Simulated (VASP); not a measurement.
Eu, 1 atom in the cell. It takes space group Fm-3m (No. 225, cubic). The conventional cell has a = 5.586 Å, b = 5.586 Å, c = 5.586 Å, α = 90.00°, β = 90.00°, γ = 90.00°. Within 5.2 Å of Eu (site symmetry m-3m) lie 12 Eu at 3.95 Å. This isn't the form of Eu at room conditions, which is bcc.

```yaml
Program: VASP 6.6.1
Task: single point
Functional: PBE
Potentials_or_basis: VASP PAW PBE potentials, release 64 (Eu)
Cutoff: 600 eV
k_mesh: 6 × 6 × 6
Occupations: gaussian, width 0.05 eV
Spin: collinear spin, ferromagnetic start
Starting_moments: "[7.89] μB"
Dipole_correction: no
Further_INCAR_settings: ALGO = Normal; EDIFF = 1e-06; NBANDS = 18
```

Potentials or basis: VASP PAW PBE potentials, release 64 (Eu).

Launch:

```console
$ cat potpaw_PBE.64/Eu/POTCAR > POTCAR
$ mpirun -np 1 vasp_std > vasp.out
```

Hardware: 1 thread of Intel Xeon 8259CL, with other jobs on the host.

**Question.** How long does it take, and how much memory?

**Answer.** It took 95 s on 1 thread of Intel Xeon 8259CL, with other jobs on the host, peak memory 0.22 GiB. Counts: scf iterations 16, k points 16.
